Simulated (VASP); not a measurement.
Set up this calculation in VASP 6.6.1, as the native input.

```yaml
Task: single point
Functional: PBE
Potentials_or_basis: VASP PAW PBE potentials, release 64 (Sn_d, Se)
Cutoff: 520 eV
k_mesh: 4 × 8 × 6
Occupations: gaussian, width 0.01 eV
Spin: no spin polarisation
Dipole_correction: no
Further_INCAR_settings: ALGO = Normal; EDIFF = 1e-07; NBANDS = 50
```

The structure of SnSe lies in POSCAR:

```
SnSe
1.0
   11.7847581484      0.0000000000      0.0000000000
    0.0000000000      4.2053941412      0.0000000000
    0.0000000000      0.0000000000      4.5672799474
Sn Se
4 4
Direct
    0.6211841701      0.7500000000      0.3836029433
    0.8788158299      0.2500000000      0.8836029433
    0.3788158299      0.2500000000      0.6163970567
    0.1211841701      0.7500000000      0.1163970567
    0.1451509846      0.2500000000      0.5239132406
    0.6451509846      0.2500000000      0.9760867594
    0.3548490154      0.7500000000      0.0239132406
    0.8548490154      0.7500000000      0.4760867594
```

These files were run (other wordings do the same):

INCAR

```
SYSTEM = SnSe
PREC = Accurate
ENCUT = 520
EDIFF = 1E-7
ISMEAR = 0
SIGMA = 0.01
LREAL = .False.
LASPH = .True.
NELM = 100
ALGO = Normal
ISIF = 2
LWAVE = .False.
LCHARG = .False.
GGA = PE
NBANDS = 50
```

KPOINTS

```
Automatic mesh
0
Gamma
  4 8 6
  0 0 0
```

Potentials or basis: VASP PAW PBE potentials, release 64 (Sn_d, Se).

Run with:

```sh
$ cat potpaw_PBE.64/Sn_d/POTCAR potpaw_PBE.64/Se/POTCAR > POTCAR
$ mpirun -np 1 vasp_std > vasp.out
```

It gave:

| Item | Value |
| --- | --- |
| Pressure | 0.0 GPa |
| Largest force | 0.014 eV/Å |
| Band gap on the k mesh | 0.67 eV (least direct gap 0.94 eV) |

Caveat: semilocal functionals underestimate gaps, and a narrow one can read as zero; spin-orbit coupling is left out, which moves the levels of the heavy elements.

Wall time 12 min on 1 thread of Intel(R) Xeon(R) Platinum 8488C (Sapphire Rapids), with other jobs on the host, peak memory 0.64 GiB.
